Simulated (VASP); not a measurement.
Here is a VASP 6.6.1 calculation.

File INCAR:

```
SYSTEM = Si2B3
PREC = Accurate ; ENCUT = 500
EDIFF = 1E-7 ; ISMEAR = 0
SIGMA = 0.2 ; LREAL = .FALSE.
LASPH = .TRUE. ; NELM = 120
ALGO = Normal ; ISIF = 3
LWAVE = .FALSE. ; LCHARG = .FALSE.
GGA = PE ; IBRION = 2
NSW = 36 ; EDIFFG = -0.08
GGA_COMPAT = .FALSE. ; NELMIN = 4
```

The input KPOINTS:

```
Automatic mesh
0
G
  5 5 5
  0 0 0
```

Contents of POSCAR:

```
Si2B3
1.0
    1.5860986300     -9.4938459900      0.0000000000
    1.5860986300      9.4938459900      0.0000000000
    0.0000000000      0.0000000000      3.0965189600
Si B
4 6
Direct
    0.2962999900      0.7037000100      0.2500000000
    0.7037000100      0.2962999900      0.7500000000
    0.5723400100      0.4276599900      0.2500000000
    0.4276599900      0.5723400100      0.7500000000
    0.9764000100      0.0235999900      0.2500000000
    0.0235999900      0.9764000100      0.7500000000
    0.1712999900      0.8287000100      0.2500000000
    0.8287000100      0.1712999900      0.7500000000
    0.8813999900      0.1186000100      0.2500000000
    0.1186000100      0.8813999900      0.7500000000
```

Potentials or basis: VASP PAW PBE potentials, release 64 (Si, B).

Run with:

```bash
$ cat potpaw_PBE.64/Si/POTCAR potpaw_PBE.64/B/POTCAR > POTCAR
$ mpirun -np 1 vasp_std > vasp.out
```

Problem. Predict the space group after relaxing (to 0.1 Å).

Solution. Cmcm (No. 63).

Problem. Predict the relaxed volume.

Solution. 9.59 Å³/atom.

Problem. Estimate the relaxed cell.

Solution. a = 8.731 Å, b = 8.731 Å, c = 3.013 Å, α = 90.00°, β = 90.00°, γ = 155.31°.

Problem. What does it give for the band gap on the k mesh?

Solution. Zero (bands 17 and 18 overlap by 3.38 eV).

Step by step:
```csv
step,energy change (eV),largest force (eV/Å),pressure (GPa),volume (Å³)
1,0.0000,0.9804,-2.05,93.26
2,-0.4346,0.4014,0.92,91.57
3,-0.5037,0.6331,3.00,90.77
4,-0.6756,0.6649,1.68,92.46
5,-0.7108,0.8943,1.77,93.30
6,-0.8453,1.3856,1.46,94.87
7,-0.6880,3.3575,2.44,97.63
8,-0.8945,2.1880,1.10,95.92
9,-0.9708,2.1875,0.61,96.59
10,-1.0498,2.0872,0.07,97.87
11,-0.9991,1.5213,0.57,100.25
12,-1.0669,2.0028,0.00,98.44
13,-1.0660,1.7518,0.13,99.43
14,-1.0742,1.9119,0.00,98.82
15,-1.1872,1.4515,-0.54,98.77
16,-1.3959,0.8329,-1.39,98.64
17,-1.3374,2.2159,-1.31,98.33
18,-1.4351,1.1514,-1.59,98.51
19,-1.5344,1.0599,-1.68,98.01
20,-1.6648,0.9012,-1.21,96.70
21,-1.6676,0.8799,-0.96,96.44
22,-1.7271,0.4112,-0.30,95.86
23,-1.7525,0.3044,0.70,95.14
24,-1.7730,0.2413,0.60,95.32
25,-1.7823,0.1654,0.52,95.53
26,-1.7888,0.0673,0.04,95.93
```

Caveat: the k points lie up to 0.42 Å⁻¹ apart in the final cell, too coarse for converged energies and pressures of a metal; the relaxation stopped at a loose force limit of 0.08 eV/Å, so its end isn't a converged minimum.

The PBE cell relaxation behind this (10 atoms in its input) took 19 min on one MPI rank of Intel Xeon 6975P-C (Granite Rapids). The host was shared with other jobs.
